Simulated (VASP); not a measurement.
Input of a VASP 6.6.1 run:

File INCAR:

```
SYSTEM = In3Sb
PREC = Accurate ; ENCUT = 600
EDIFF = 1E-7 ; ISMEAR = -1
SIGMA = 0.05 ; LREAL = .False.
LASPH = .True. ; NELM = 100
ALGO = Normal ; ISIF = 3
LWAVE = .False. ; LCHARG = .False.
GGA = PE ; IBRION = 2
NSW = 100 ; EDIFFG = -0.005
```

KPOINTS

```
regular mesh
0
Gamma
  9 9 9
  0 0 0
```

The input POSCAR:

```
In3Sb
1.0
    0.0000000000      3.4800296114      3.4800296114
    3.4800296114      0.0000000000      3.4800296114
    3.4800296114      3.4800296114      0.0000000000
Sb In
1 3
Direct
    0.0000000000      0.0000000000      0.0000000000
    0.5000000000      0.5000000000      0.5000000000
    0.2500000000      0.2500000000      0.2500000000
    0.7500000000      0.7500000000      0.7500000000
```

Potentials or basis: VASP PAW PBE potentials, release 64 (Sb, In_d).

The run is started by

```console
$ cat potpaw_PBE.64/Sb/POTCAR potpaw_PBE.64/In_d/POTCAR > POTCAR
$ mpirun -np 1 vasp_std > vasp.out
```

Q: What does it give for the band gap on the k mesh?

A: Zero (bands 22 and 23 overlap by 2.73 eV).

Q: What does it give for the space group after relaxing (to 0.1 Å)?

A: Fm-3m (No. 225).

Final structure:
```
Sb In
1.0
     0.00000    3.83432    3.83432
     3.83432    0.00000    3.83432
     3.83432    3.83432    0.00000
Sb In
1 3
Direct
  0.00000 0.00000 0.00000
  0.50000 0.50000 0.50000
  0.25000 0.25000 0.25000
  0.75000 0.75000 0.75000
```

Caveat: spin-orbit coupling is left out, which moves the levels of the heavy elements.

Run time: the PBE cell relaxation behind this (4 atoms in its input) needed 11 min on one MPI rank of Intel Xeon Platinum 8488C (Sapphire Rapids). The host was shared, so the time is rough.
